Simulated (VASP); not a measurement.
# BeTe3 (P-6m2) in VASP: single point with PBE

Aim: the single point of BeTe3 with PBE.

Everything below comes from runs of VASP 6.6.1. Logs are shortened: lines on timing, memory, paths and dates and some standing lists are left out, and cuts for length are marked.

## (1) The cell of the first run

The structure is hexagonal, space group P-6m2 (No. 187). The conventional cell has a = 4.295 Å, b = 4.295 Å, c = 8.649 Å, α = 90.00°, β = 90.00°, γ = 120.00°. Be (site symmetry -6m2) has 2 Te at 2.27 Å within 3.0 Å. Te (site symmetry 3m) has 1 Be at 2.27 Å within 3.0 Å. Within 4.3 Å of Te (site symmetry -6m2) lie 12 Te at 3.22 to 4.30 Å.

The cell was generated, and may not be a known phase.

## (2) Single point, PBE

Contents of INCAR:

```
SYSTEM = BeTe3
PREC = Accurate ; ENCUT = 600
EDIFF = 1E-6 ; ISMEAR = 0
SIGMA = 0.2 ; LREAL = .FALSE.
LASPH = .TRUE. ; NELM = 120
ALGO = Normal ; ISIF = 2
LWAVE = .FALSE. ; LCHARG = .TRUE.
GGA = PE ; LELF = .TRUE.
LVHAR = .TRUE. ; NBANDS = 18
GGA_COMPAT = .FALSE.
```

Contents of KPOINTS:

```
Automatic mesh
0
G
  6 6 3
  0 0 0
```

Contents of POSCAR:

```
BeTe3
1.0
    4.2951428525     -0.0000000031      0.0000000000
   -2.1475714236      3.7197028246      0.0000000000
    0.0000000000      0.0000000000      8.6486479091
Be Te
1 3
Direct
    0.3333333333      0.6666666667      0.0000000000
    0.3333333333      0.6666666667      0.2623128663
    0.3333333333      0.6666666667      0.7376871337
    0.6666666667      0.3333333333      0.5000000000
```

Potentials or basis: VASP PAW PBE potentials, release 64 (Be, Te).

On the command line:

```console
$ cat potpaw_PBE.64/Be/POTCAR potpaw_PBE.64/Te/POTCAR > POTCAR
$ mpirun -np 1 vasp_std > vasp.out
```

OUTCAR:

```text
SYSTEM = BeTe3
   PREC = Accurate
   ENCUT = 600
   EDIFF = 1E-6
   ISMEAR = 0
   LREAL = .FALSE.
   LASPH = .TRUE.
   NELM = 120
   ISIF = 2
   GGA = PE

 ion  position               nearest neighbor table
   1  0.333  0.667  0.000-   2 2.27   3 2.27
   2  0.333  0.667  0.262-   1 2.27   4 3.22   4 3.22   4 3.22
   3  0.333  0.667  0.738-   1 2.27   4 3.22   4 3.22   4 3.22
   4  0.667  0.333  0.500-   2 3.22   3 3.22   2 3.22   3 3.22   2 3.22   3 3.22

  LATTYP: Found a hexagonal cell.
 ALAT       =     4.2951428525
 C/A-ratio  =     2.0135879541

  Lattice vectors:

 A1 = (   4.2951428525,  -0.0000000031,   0.0000000000)
 A2 = (  -2.1475714236,   3.7197028246,   0.0000000000)
 A3 = (   0.0000000000,   0.0000000000,   8.6486479091)

Analysis of symmetry for initial positions (statically):
=====================================================================
 Subroutine PRICEL returns:
 Original cell was already a primitive cell.

 Routine SETGRP: Setting up the symmetry group for a
 hexagonal supercell.

 Subroutine GETGRP returns: Found 12 space group operations
 (whereof 12 operations were pure point group operations)
 out of a pool of 24 trial point group operations.

The static configuration has the point symmetry D_3h.

Analysis of symmetry for dynamics (positions and initial velocities):
=====================================================================
 Subroutine PRICEL returns:
 Original cell was already a primitive cell.

 Routine SETGRP: Setting up the symmetry group for a
 hexagonal supercell.

 Subroutine GETGRP returns: Found 12 space group operations
 (whereof 12 operations were pure point group operations)
 out of a pool of 24 trial point group operations.

The dynamic configuration has the point symmetry D_3h.

 Subroutine INISYM returns: Found 12 space group operations
 (whereof 12 operations are pure point group operations),
 and found     1 'primitive' translations

----------------------------------------------------------------------------------------

                                     Primitive cell

  volume of cell :     138.1765

  direct lattice vectors                    reciprocal lattice vectors
     4.295142852 -0.000000003  0.000000000     0.232821127  0.134419340  0.000000000
    -2.147571424  3.719702825  0.000000000     0.000000000  0.268838681  0.000000000
     0.000000000  0.000000000  8.648647909     0.000000000  0.000000000  0.115625010

  length of vectors
     4.295142852  4.295142852  8.648647909     0.268838681  0.268838681  0.115625010

  position of ions in fractional coordinates (direct lattice)
     0.333333333  0.666666667  0.000000000
     0.333333333  0.666666667  0.262312866
     0.333333333  0.666666667  0.737687134
     0.666666667  0.333333333  0.500000000

  ion indices of the primitive-cell ions
   primitive index   ion index
                 1           1
                 2           2
                 3           3
                 4           4

----------------------------------------------------------------------------------------

 KPOINTS: Automatic mesh

Automatic generation of k-mesh.
 Grid dimensions read from file:
 generate k-points for:    6    6    3

 Generating k-lattice:

  Cartesian coordinates                     Fractional coordinates (reciprocal lattice)
     0.038803521  0.022403223  0.000000000     0.166666667 -0.000000000  0.000000000
     0.000000000  0.044806447  0.000000000     0.000000000  0.166666667  0.000000000
     0.000000000  0.000000000  0.038541670     0.000000000  0.000000000  0.333333333

  Length of vectors
     0.044806447  0.044806447  0.038541670

  Shift w.r.t. Gamma in fractional coordinates (k-lattice)
     0.000000000  0.000000000  0.000000000

 Subroutine IBZKPT returns following result:
 ===========================================

 Found     14 irreducible k-points:

 Following reciprocal coordinates:
            Coordinates               Weight
  0.000000  0.000000  0.000000      1.000000
  0.166667  0.000000  0.000000      6.000000
  0.333333  0.000000  0.000000      6.000000
  0.500000  0.000000  0.000000      3.000000
  0.166667  0.166667  0.000000      6.000000
  0.333333  0.166667  0.000000     12.000000
  0.333333  0.333333  0.000000      2.000000
  0.000000  0.000000  0.333333      2.000000
  0.166667  0.000000  0.333333     12.000000
  0.333333  0.000000  0.333333     12.000000
  0.500000  0.000000  0.333333      6.000000
  0.166667  0.166667  0.333333     12.000000
  0.333333  0.166667  0.333333     24.000000
  0.333333  0.333333  0.333333      4.000000
   k-points           NKPTS =     14   k-points in BZ     NKDIM =     14   number of bands    NBANDS=     18
   number of dos      NEDOS =    301   number of ions     NIONS =      4
   total plane-waves  NPLWV =  90720
   dimension x,y,z NGX =    36 NGY =   36 NGZ =   70
   dimension x,y,z NGXF=    72 NGYF=   72 NGZF=  140
   ions per type =               1   3
   NGX,Y,Z   is equivalent  to a cutoff of  13.93, 13.93, 13.46 a.u.
   NGXF,Y,Z  is equivalent  to a cutoff of  27.87, 27.87, 26.91 a.u.
 SYSTEM =  BeTe3
   PREC   = accura    normal or accurate (medium, high low for compatibility)
   ISTART =      0    job   : 0-new  1-cont  2-samecut
   ICHARG =      2    charge: 1-file 2-atom 10-const
   ISPIN  =      1    spin polarized calculation?
   LNONCOLLINEAR =      F non collinear calculations
   LSORBIT =      F    spin-orbit coupling
   LASPH  =      T    aspherical Exc in radial PAW
   ENCUT  =  600.0 eV  44.10 Ry    6.64 a.u.   8.58  8.58 17.27*2*pi/ulx,y,z
   NELM   =    120;   NELMIN=  2; NELMDL= -5     # of ELM steps
   EDIFF  = 0.1E-05   stopping-criterion for ELM
   LREAL  =      F    real-space projection
   EDIFFG = 0.1E-04   stopping-criterion for IOM
   NSW    =      0    number of steps for IOM
   IBRION =     -1    ionic relax: 0-MD 1-quasi-New 2-CG
   NFREE  =      0    steps in history (QN), initial steepest desc. (CG)
   ISIF   =      2    stress and relaxation
   ISYM   =      2    0-nonsym 1-usesym 2-fastsym
   POTIM  = 0.5000    time-step for ionic-motion
   TEBEG  =    0.0;   TEEND  =   0.0 temperature during run
   PSTRESS=    0.0 pullay stress
   NELECT =      20.0000    total number of electrons
   NUPDOWN=      -1.0000    fix difference up-down
   EMIN   =  10.00;   EMAX   =-10.00  energy-range for DOS
   EFERMI =   0.00;   METHOD = LEGACY
   ISMEAR =     0;   SIGMA  =   0.20  broadening in eV -4-tet -1-fermi 0-gaus
   EFERMI_NEDOS =   21; number of points for ismear=-14 and -15
   IALGO  =     38    algorithm
   IMIX   =      4    mixing-type and parameters
     AMIX     =   0.40;   BMIX     =  1.00
     AMIX_MAG =   1.60;   BMIX_MAG =  1.00
  volume/ion in A,a.u.               =      34.54       233.12
  Fermi-wavevector in a.u.,A,eV,Ry     =   0.859555  1.624323 10.052448  0.738834
  Thomas-Fermi vector in A             =   1.976927
   LORBIT       =      0    0 simple, 1 ext, 2 COOP (PROOUT), +10 PAW based schemes
   GGA     = PE    functional components
   LHFCALC =     F    Hartree Fock is set to
   AEXX    =    0.0000 exact exchange contribution
   IVDW    =     0    specifies the selected vdW correction
   LEPSILON=     F    determine dielectric tensor
   LRPA    =     F    only Hartree local field effects (RPA)
 non-spin polarized calculation
 Gauss-broadening in eV      SIGMA  =   0.20
  energy-cutoff  :      600.00
  volume of cell :      138.18
 maximum number of plane-waves:      4649
 NGX is ok and might be reduce to    36

 number of electron      19.9999999 magnetization

 Free energy of the ion-electron system (eV)
  ---------------------------------------------------
  ext. energy  EPLUGINS =         0.00000000
  ---------------------------------------------------
  free energy    TOTEN  =       -11.04169055 eV

  energy without entropy =      -10.94883851  energy(sigma->0) =      -10.99526453

 E-fermi :   3.8988     XC(G=0):  -8.1978

 val. band max:        3.8661763831   @ k =   0.1667   0.0000   0.3333
 cond. band min:       3.8996123072   @ k =   0.3333   0.1667   0.3333
 fundamental gap:      0.0334359240
 Fermi energy:         3.8987596767

 k-point     1 :       0.0000    0.0000    0.0000
  band No.  band energies     occupation
      1      -9.0395      2.00000
      2      -7.4745      2.00000
      3      -5.9685      2.00000
      4      -0.0384      2.00000
      5       0.2501      2.00000
      6       1.8814      2.00000
[... 10 lines left out ...]
     17       9.4899      0.00000
     18      10.2736      0.00000

 k-point     2 :       0.1667    0.0000    0.0000
  band No.  band energies     occupation
      1      -8.8360      2.00000
      2      -7.3536      2.00000
      3      -6.0433      2.00000
      4      -0.3420      2.00000
      5       0.0051      2.00000
      6       1.5264      2.00000
[... 10 lines left out ...]
     17       9.6348      0.00000
     18       9.8479      0.00000

 k-point     3 :       0.3333    0.0000    0.0000
  band No.  band energies     occupation
      1      -8.2888      2.00000
      2      -7.0844      2.00000
      3      -6.3756      2.00000
      4      -1.1094      2.00000
      5      -0.1664      2.00000
      6       1.0148      2.00000
[... 10 lines left out ...]
     17       9.4372      0.00000
     18      10.6886      0.00000

 k-point     4 :       0.5000    0.0000    0.0000
  band No.  band energies     occupation
      1      -7.8154      2.00000
      2      -6.9322      2.00000
      3      -6.7727      2.00000
      4      -1.3481      2.00000
      5      -0.4617      2.00000
      6       0.8105      2.00000
[... 165 lines left out ...]
      4      -0.6563      2.00000
      5      -0.2308      2.00000
      6       0.6949      2.00000
[... 10 lines left out ...]
     17       9.2981      0.00000
     18      10.0654      0.00000

 k-point    13 :       0.3333    0.1667    0.3333
  band No.  band energies     occupation
      1      -7.8282      2.00000
      2      -6.9928      2.00000
      3      -6.6904      2.00000
      4      -0.9731      2.00000
      5      -0.4282      2.00000
      6       0.0959      2.00000
[... 10 lines left out ...]
     17       9.9977      0.00000
     18      10.6270      0.00000

 k-point    14 :       0.3333    0.3333    0.3333
  band No.  band energies     occupation
      1      -7.3248      2.00000
      2      -7.1519      2.00000
      3      -6.9078      2.00000
      4      -0.8815      2.00000
      5      -0.4851      2.00000
      6      -0.3786      2.00000
[... 10 lines left out ...]
     17      10.5523      0.00000
     18      10.5922      0.00000

------------------------ aborting loop because EDIFF is reached ----------------------------------------

  FORCE on cell =-STRESS in cart. coord.  units (eV):
  Direction    XX          YY          ZZ          XY          YZ          ZX
  --------------------------------------------------------------------------------------
  -------------------------------------------------------------------------------------
  Total        0.2527132      0.2527132      0.2292891     -0.0000000     -0.0000000     -0.0000000
  in kB        2.9302481      2.9302481      2.6586419     -0.0000000     -0.0000000     -0.0000000
  external PRESSURE =       2.8397127 kB  Pullay stress =       0.0000000 kB

 VOLUME and BASIS-vectors are now :
 -----------------------------------------------------------------------------
  energy-cutoff  :      600.00
  volume of cell :      138.18
      direct lattice vectors                 reciprocal lattice vectors
     4.295142852 -0.000000003  0.000000000     0.232821127  0.134419340  0.000000000
    -2.147571424  3.719702825  0.000000000     0.000000000  0.268838681  0.000000000
     0.000000000  0.000000000  8.648647909     0.000000000  0.000000000  0.115625010

 POSITION                                       TOTAL-FORCE (eV/Angst)
 -----------------------------------------------------------------------------------
      0.00000      2.47980      0.00000         0.000000     -0.000000      0.000000
      0.00000      2.47980      2.26865        -0.000000      0.000000      0.053211
      0.00000      2.47980      6.38000         0.000000     -0.000000     -0.053211
      2.14757      1.23990      4.32432        -0.000000      0.000000      0.000000
 -----------------------------------------------------------------------------------
    total drift:                                0.000000     -0.000000     -0.000000

  FREE ENERGIE OF THE ION-ELECTRON SYSTEM (eV)
  ---------------------------------------------------
  free  energy   TOTEN  =       -11.0416905455 eV

  energy  without entropy=      -10.9488385113  energy(sigma->0) =      -10.99526453
```

Run time: 44 s. Hardware: 1 thread of Intel Xeon 8481C, shared host; peak memory 0.28 GiB.

Results:

```
Free energy            : -11.0417 eV
Pressure               : 0.3 GPa
Largest force          : 0.053 eV/Å
Band gap on the k mesh : zero (bands 10 and 11 overlap by 0.26 eV)
```

Forces on the atoms (eV/Å):
```
Be   0.000  0.000  0.000
Te   0.000  0.000  0.053
Te   0.000  0.000 -0.053
Te   0.000  0.000  0.000
```

Levels at points of the mesh, in eV from the Fermi level:
```
           k point  band 7  band 8  band 9  band 10  band 11  band 12  band 13  band 14
(0.00, 0.00, 0.00)   -2.02   -0.46   -0.46     0.06     0.06     0.45     2.28     4.04
(0.50, 0.00, 0.00)   -2.88   -2.63   -1.13    -0.88     0.32     0.48     2.14     3.25
```

Caveat: semilocal functionals underestimate gaps, and a narrow one can read as zero; spin-orbit coupling is left out, which moves the levels of the heavy elements.

The gap in the log of VASP goes by the Fermi energy; the results here count the filled bands.